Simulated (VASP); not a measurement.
Wanted: the native input for a VASP 6.6.1 run.

```
Task                   : single point
Functional             : PBEsol
Potentials or basis    : VASP PAW PBE potentials, release 64 (Ca_sv, Se)
Cutoff                 : 520 eV
k mesh                 : 2 × 2 × 2
Occupations            : fermi-dirac, width 0.069 eV
Spin                   : no spin polarisation
Dipole correction      : no
Further INCAR settings : LREAL = Auto; ALGO = Normal; EDIFF = 1e-07; NBANDS = 78
```

The structure of CaSe lies in POSCAR:

```
CaSe
1.0
    0.0000000000      5.9260800000      5.9260800000
    5.9260800000      0.0000000000      5.9260800000
    5.9260800000      5.9260800000      0.0000000000
Ca Se
8 8
Direct
   -0.0032862364      0.0003019703      0.0018270931
   -0.0013438057     -0.0107503611      0.5032489437
   -0.0019171189      0.4978331376     -0.0004377261
    0.0016347231      0.5006406427      0.4994044124
    0.5016364106      0.0024657953      0.0009691904
    0.4969824066      0.0021652593      0.5025997793
    0.4980225545      0.5074412597     -0.0055001789
    0.4899533925      0.5102369526      0.4987320455
    0.2499543543      0.2509882587      0.2510377011
    0.2516320232      0.2482211681      0.7476973817
    0.2502040978      0.7536569705      0.2502211411
    0.2505315487      0.7485184135      0.7518589017
    0.7469995343      0.2515868837      0.2519944044
    0.7490356188      0.2533511191      0.7465002160
    0.7539713436      0.7477442930      0.2481199208
    0.7558634038      0.7438964712      0.7512318430
```

These files were run (other wordings do the same):

INCAR

```
SYSTEM = CaSe
PREC = Accurate
ENCUT = 520
EDIFF = 1E-7
ISMEAR = -1
SIGMA = 0.069
LREAL = Auto
LASPH = .True.
NELM = 60
ALGO = Normal
ISIF = 2
LWAVE = .False.
LCHARG = .True.
GGA = PS
LELF = .True.
LVHAR = .True.
NBANDS = 78
```

KPOINTS

```
regular mesh
0
Gamma
  2 2 2
  0 0 0
```

Potentials or basis: VASP PAW PBE potentials, release 64 (Ca_sv, Se).

Launch:

```bash
$ cat potpaw_PBE.64/Ca_sv/POTCAR potpaw_PBE.64/Se/POTCAR > POTCAR
$ mpirun -np 1 vasp_std > vasp.out
```

Results of the run:

| Property | Result |
| --- | --- |
| Pressure | -1.1 GPa |
| Largest force | 0.465 eV/Å |
| Band gap on the k mesh | 1.92 eV |

Caveat: the k points lie up to 0.46 Å⁻¹ apart; the atoms stand as in a frame of molecular dynamics; the PAW data sets were made with another functional, which shifts forces and pressure a little.

Run time: 7 min on 1 thread of Intel(R) Xeon(R) Platinum 8488C (Sapphire Rapids), with other jobs on the host, peak memory 0.62 GiB.
